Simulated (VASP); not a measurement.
# CoPtO2 (P-1) in VASP: single point with PBEsol

Aim: the single point of CoPtO2 with PBEsol.

Everything below comes from runs of VASP 6.6.1. Logs are shortened: lines on timing, memory, paths and dates and some standing lists are left out, and cuts for length are marked.

### Step 1. The cell of the first run

The typed cell holds 12 atoms: a = 2.810 Å, b = 2.810 Å, c = 17.700 Å, α = 90.57°, β = 88.85°, γ = 120.00°.

### Step 2. Single point, PBEsol (shear of c along a, cell held: +2.0 %, then relaxed in part)

Contents of INCAR:

```
PREC = Accurate
ENCUT = 520
EDIFF = 1E-6
ISMEAR = 0
SIGMA = 0.1
LREAL = F
LASPH = T
NELM = 60
ALGO = Fast
ISIF = 2
LWAVE = F
LCHARG = F
GGA = PS
NBANDS = 58
```

Contents of KPOINTS:

```
Automatic mesh
0
Gamma
  12 12 2
```

Contents of POSCAR:

```
CoPtO2
1.0
    2.8101831228      0.0000000000      0.0000000000
   -1.4050915614      2.4336899736      0.0000000000
    0.3539323901      0.0000000000     17.6966195064
Co Pt O
3 3 6
Direct
    0.6666666667      0.3333333333      0.8333333333
    0.3333333333      0.6666666667      0.1666666667
    0.0000000000      0.0000000000      0.5000000000
    0.0000000000      0.0000000000      0.0000000000
    0.6666666667      0.3333333333      0.3333333333
    0.3333333333      0.6666666667      0.6666666667
   -0.0048384871     -0.0000218017      0.8876939034
    0.3381718204      0.6666884684      0.7789727633
    0.6618281796      0.3333115316      0.2210272367
    0.0048384871      0.0000218017      0.1123060966
    0.3284948462      0.6666448649      0.5543605700
    0.6715051538      0.3333551351      0.4456394300
```

Potentials or basis: VASP PAW PBE potentials, release 64 (Co, Pt, O).

Started as:

```
cat potpaw_PBE.64/Co/POTCAR potpaw_PBE.64/Pt/POTCAR potpaw_PBE.64/O/POTCAR > POTCAR
mpirun -np 1 vasp_std > vasp.out
```

OUTCAR:

```text
PREC = Accurate
   ENCUT = 520
   EDIFF = 1E-6
   ISMEAR = 0
   LREAL = F
   LASPH = T
   NELM = 60
   ISIF = 2
   GGA = PS

 ion  position               nearest neighbor table
   1  0.667  0.333  0.833-   8 1.88   7 1.88   8 1.89   7 1.89   8 1.89   7 1.89
   2  0.333  0.667  0.167-   9 1.88  10 1.88   9 1.89  10 1.89   9 1.89  10 1.89
   3  0.000  0.000  0.500-  12 1.88  11 1.88  12 1.89  11 1.89  11 1.89  12 1.89
   4  0.000  0.000  0.000-   7 1.99  10 1.99
   5  0.667  0.333  0.333-   9 1.99  12 1.99
   6  0.333  0.667  0.667-   8 1.99  11 1.99
   7  0.995  1.000  0.888-   1 1.88   1 1.89   1 1.89   4 1.99
   8  0.338  0.667  0.779-   1 1.88   1 1.89   1 1.89   6 1.99
   9  0.662  0.333  0.221-   2 1.88   2 1.89   2 1.89   5 1.99
  10  0.005  0.000  0.112-   2 1.88   2 1.89   2 1.89   4 1.99
  11  0.328  0.667  0.554-   3 1.88   3 1.89   3 1.89   6 1.99
  12  0.672  0.333  0.446-   3 1.88   3 1.89   3 1.89   5 1.99

  LATTYP: Found a base centered monoclinic cell.
 ALAT       =     2.8101831228
 B/A-ratio  =     1.7320508075
 C/A-ratio  =     6.2985783143
 COS(beta)  =    -0.0199960012

  Lattice vectors:

 A1 = (  -1.4050915614,   2.4336899736,   0.0000000000)
 A2 = (  -1.4050915614,  -2.4336899736,   0.0000000000)
 A3 = (   0.3539323901,   0.0000000000,  17.6966195064)

Analysis of symmetry for initial positions (statically):
=====================================================================
 Subroutine PRICEL returns following result:

  LATTYP: Found a triclinic cell.
 ALAT       =     4.8673799482
 B/A-ratio  =     0.5773502691
 C/A-ratio  =     1.2627120705
 COS(alpha) =     0.0095977511
 COS(beta)  =     0.1486148216
 COS(gamma) =     0.8660254038

  Lattice vectors:

 A1 = (  -4.2152746850,   2.4336899741,   0.0000000035)
 A2 = (  -1.4050915614,   2.4336899736,   0.0000000000)
 A3 = (  -1.5230690253,  -0.8112299909,  -5.8988731664)

   3 primitive cells build up your supercell.

 Routine SETGRP: Setting up the symmetry group for a
 base centered monoclinic supercell.

 Subroutine GETGRP returns: Found  2 space group operations
 (whereof  2 operations were pure point group operations)
 out of a pool of  4 trial point group operations.

The static configuration has the point symmetry S_2 .

Analysis of symmetry for dynamics (positions and initial velocities):
=====================================================================
 Subroutine PRICEL returns following result:

  LATTYP: Found a triclinic cell.
 ALAT       =     4.8673799482
 B/A-ratio  =     0.5773502691
 C/A-ratio  =     1.2627120705
 COS(alpha) =     0.0095977511
 COS(beta)  =     0.1486148216
 COS(gamma) =     0.8660254038

  Lattice vectors:

 A1 = (  -4.2152746850,   2.4336899741,   0.0000000035)
 A2 = (  -1.4050915614,   2.4336899736,   0.0000000000)
 A3 = (  -1.5230690253,  -0.8112299909,  -5.8988731664)

   3 primitive cells build up your supercell.

 Routine SETGRP: Setting up the symmetry group for a
 base centered monoclinic supercell.

 Subroutine GETGRP returns: Found  2 space group operations
 (whereof  2 operations were pure point group operations)
 out of a pool of  4 trial point group operations.

The dynamic configuration has the point symmetry S_2 .

 Subroutine INISYM returns: Found  2 space group operations
 (whereof  2 operations are pure point group operations),
 and found     3 'primitive' translations

----------------------------------------------------------------------------------------

                                     Primitive cell

  volume of cell :      40.3431

  direct lattice vectors                    reciprocal lattice vectors
    -4.215274685  2.433689974  0.000000004    -0.355848696 -0.205449340  0.120132909
    -1.405091561  2.433689974  0.000000000     0.355848696  0.616348021 -0.176640876
    -1.523069025 -0.811229991 -5.898873166    -0.000000000 -0.000000000 -0.169523903

  length of vectors
     4.867379948  2.810183123  6.146099412     0.428100037  0.733290650  0.169523903

  position of ions in fractional coordinates (direct lattice)
     0.000000000  0.500000000  0.500000000
     0.000000000  0.000000000  0.000000000
     0.780226294  0.332058001  0.336918290
     0.219773707  0.667941998  0.663081710

  ion indices of the primitive-cell ions
   primitive index   ion index
                 1           1
                 2           4
                 3           9
                 4          12

----------------------------------------------------------------------------------------

 KPOINTS: Automatic mesh

Automatic generation of k-mesh.
 Grid dimensions read from file:
 generate k-points for:   12   12    2

 Generating k-lattice:

  Cartesian coordinates                     Fractional coordinates (reciprocal lattice)
     0.029654058  0.017120778 -0.000593081     0.083333333  0.000000000 -0.000000000
     0.000000000  0.034241557  0.000000000     0.000000000  0.083333333  0.000000000
     0.000000000  0.000000000  0.028253984     0.000000000  0.000000000  0.500000000

  Length of vectors
     0.034246693  0.034241557  0.028253984

  Shift w.r.t. Gamma in fractional coordinates (k-lattice)
     0.000000000  0.000000000  0.000000000

 Subroutine IBZKPT returns following result:
 ===========================================

 Found    148 irreducible k-points:

 Following reciprocal coordinates:
            Coordinates               Weight
  0.000000  0.000000  0.000000      1.000000
  0.083333  0.000000  0.000000      2.000000
 -0.083333  0.083333 -0.000000      2.000000
  0.166667  0.000000  0.000000      2.000000
 -0.166667  0.166667 -0.000000      2.000000
  0.250000  0.000000  0.000000      2.000000
[... 16 lines left out ...]
  0.416667  0.083333  0.000000      2.000000
 -0.416667  0.500000  0.000000      2.000000
 [... further k-points ...]
   k-points           NKPTS =    148   k-points in BZ     NKDIM =    148   number of bands    NBANDS=     58
   number of dos      NEDOS =    301   number of ions     NIONS =     12
   total plane-waves  NPLWV =  80640
   dimension x,y,z NGX =    24 NGY =   24 NGZ =  140
   dimension x,y,z NGXF=    48 NGYF=   48 NGZF=  280
   ions per type =               3   3   6
   NGX,Y,Z   is equivalent  to a cutoff of  14.20, 14.20, 13.15 a.u.
   NGXF,Y,Z  is equivalent  to a cutoff of  28.40, 28.40, 26.30 a.u.
 SYSTEM =  unknown system
   PREC   = accura    normal or accurate (medium, high low for compatibility)
   ISTART =      0    job   : 0-new  1-cont  2-samecut
   ICHARG =      2    charge: 1-file 2-atom 10-const
   ISPIN  =      1    spin polarized calculation?
   LNONCOLLINEAR =      F non collinear calculations
   LSORBIT =      F    spin-orbit coupling
   LASPH  =      T    aspherical Exc in radial PAW
   ENCUT  =  520.0 eV  38.22 Ry    6.18 a.u.   5.23  5.23 32.91*2*pi/ulx,y,z
   NELM   =     60;   NELMIN=  2; NELMDL= -5     # of ELM steps
   EDIFF  = 0.1E-05   stopping-criterion for ELM
   LREAL  =      F    real-space projection
   EDIFFG = 0.1E-04   stopping-criterion for IOM
   NSW    =      0    number of steps for IOM
   IBRION =     -1    ionic relax: 0-MD 1-quasi-New 2-CG
   NFREE  =      0    steps in history (QN), initial steepest desc. (CG)
   ISIF   =      2    stress and relaxation
   ISYM   =      2    0-nonsym 1-usesym 2-fastsym
   POTIM  = 0.5000    time-step for ionic-motion
   TEBEG  =    0.0;   TEEND  =   0.0 temperature during run
   PSTRESS=    0.0 pullay stress
   NELECT =      93.0000    total number of electrons
   NUPDOWN=      -1.0000    fix difference up-down
   EMIN   =  10.00;   EMAX   =-10.00  energy-range for DOS
   EFERMI =   0.00;   METHOD = LEGACY
   ISMEAR =     0;   SIGMA  =   0.10  broadening in eV -4-tet -1-fermi 0-gaus
   EFERMI_NEDOS =   21; number of points for ismear=-14 and -15
   IALGO  =     68    algorithm
   IMIX   =      4    mixing-type and parameters
     AMIX     =   0.40;   BMIX     =  1.00
     AMIX_MAG =   1.60;   BMIX_MAG =  1.00
  volume/ion in A,a.u.               =      10.09        68.06
  Fermi-wavevector in a.u.,A,eV,Ry     =   1.499475  2.833596 30.591663  2.248424
  Thomas-Fermi vector in A             =   2.611100
   LORBIT       =      0    0 simple, 1 ext, 2 COOP (PROOUT), +10 PAW based schemes
   GGA     = PS    functional components
   LHFCALC =     F    Hartree Fock is set to
   AEXX    =    0.0000 exact exchange contribution
   IVDW    =     0    specifies the selected vdW correction
   LEPSILON=     F    determine dielectric tensor
   LRPA    =     F    only Hartree local field effects (RPA)
 non-spin polarized calculation
 RMM-DIIS sequential band-by-band and
 Gauss-broadening in eV      SIGMA  =   0.10
  energy-cutoff  :      520.00
  volume of cell :      121.03
 maximum number of plane-waves:      3290
 NGX is ok and might be reduce to    24
   NGX = 11   NGY = 11   NGZ = 65

 number of electron      92.9999998 magnetization

 Free energy of the ion-electron system (eV)
  ---------------------------------------------------
  ext. energy  EPLUGINS =         0.00000000
  ---------------------------------------------------
  free energy    TOTEN  =       -86.16171894 eV

  energy without entropy =      -86.14262516  energy(sigma->0) =      -86.15217205

 E-fermi :   8.9499     XC(G=0): -13.0325

 val. band max:        8.9390480239   @ k =   0.3333   0.0833   0.5000
 cond. band min:       8.9603007443   @ k =  -0.3333   0.4167  -0.0000
 fundamental gap:      0.0212527204
 Fermi energy:         8.9499257407

 k-point     1 :       0.0000    0.0000    0.0000
  band No.  band energies     occupation
      1     -12.8734      2.00000
      2     -12.6978      2.00000
      3     -12.6978      2.00000
      4     -11.1553      2.00000
      5     -11.1553      2.00000
      6     -10.8604      2.00000
[... 1453 lines left out ...]
     57      12.3344      0.00000
     58      16.4682      0.00000

 [... further k-points ...]

------------------------ aborting loop because EDIFF is reached ----------------------------------------

  FORCE on cell =-STRESS in cart. coord.  units (eV):
  Direction    XX          YY          ZZ          XY          YZ          ZX
  --------------------------------------------------------------------------------------
  -------------------------------------------------------------------------------------
  Total       -0.2144876     -0.2068262      1.3112782      0.1400288     -0.0023690     -1.2227609
  in kB       -2.8393737     -2.7379528     17.3586222      1.8536928     -0.0313613    -16.1868347
  external PRESSURE =       3.9270986 kB  Pullay stress =       0.0000000 kB

 VOLUME and BASIS-vectors are now :
 -----------------------------------------------------------------------------
  energy-cutoff  :      520.00
  volume of cell :      121.03
      direct lattice vectors                 reciprocal lattice vectors
     2.810183123  0.000000000  0.000000000     0.355848696  0.205449340 -0.007116974
    -1.405091561  2.433689974  0.000000000     0.000000000  0.410898681  0.000000000
     0.353932390  0.000000000 17.696619506     0.000000000  0.000000000  0.056507968

 POSITION                                       TOTAL-FORCE (eV/Angst)
 -----------------------------------------------------------------------------------
      1.70004      0.81123     14.74718        -0.000000     -0.000000     -0.000000
      0.05899      1.62246      2.94944        -0.000000      0.000000      0.000000
      0.17697      0.00000      8.84831        -0.000000      0.000000      0.000000
      0.00000      0.00000      0.00000        -0.000000      0.000000      0.000000
      1.52307      0.81123      5.89887        -0.000000     -0.000000      0.000000
      0.23595      1.62246     11.79775        -0.000000      0.000000      0.000000
      1.70571      2.43364     15.70918        -0.000873      0.000108     -0.008524
      0.28927      1.62251     13.78518         0.000873     -0.000108      0.008524
      1.46975      0.81118      3.91143        -0.000873      0.000108     -0.008524
      0.05332      0.00005      1.98744         0.000873     -0.000108      0.008524
      0.18264      1.62241      9.81031        -0.000873      0.000108     -0.008524
      1.57638      0.81128      7.88631         0.000873     -0.000108      0.008524
 -----------------------------------------------------------------------------------
    total drift:                                0.000000      0.000000      0.000000

  FREE ENERGIE OF THE ION-ELECTRON SYSTEM (eV)
  ---------------------------------------------------
  free  energy   TOTEN  =       -86.1617189353 eV

  energy  without entropy=      -86.1426251575  energy(sigma->0) =      -86.15217205
```

Wall time 23 min (1 thread of Oxide Virtual Turin-like, shared host); peak memory 0.83 GiB.

Results:

```yaml
Free_energy: -86.1617 eV
Pressure: 0.4 GPa
Largest_force: 0.009 eV/Å
Band_gap_on_the_k_mesh: zero (an odd number of electrons rules out a gap without spin polarisation)
```

Forces on the atoms (eV/Å):
```
Co   0.000  0.000  0.000
Co   0.000  0.000  0.000
Co   0.000  0.000  0.000
Pt   0.000  0.000  0.000
Pt   0.000  0.000  0.000
Pt   0.000  0.000  0.000
O   -0.001  0.000 -0.009
O    0.001  0.000  0.009
O   -0.001  0.000 -0.009
O    0.001  0.000  0.009
O   -0.001  0.000 -0.009
O    0.001  0.000  0.009
```

Caveat: the cell differs from its parent crystal (shear of c along a, cell held: +2.0 %, then relaxed in part); the PAW data sets were made with another functional, which shifts forces and pressure a little; spin-orbit coupling is left out, which moves the levels of the heavy elements; an odd number of electrons without spin polarisation forces a metal; a magnetic or distorted state may lie lower; the run has no spin polarisation; semilocal functionals often make such compounds metallic where correlation or magnetic order opens a gap, which also shifts bond lengths. Spin polarisation is off, so any magnetic state and its effect on volume and gap are missing.
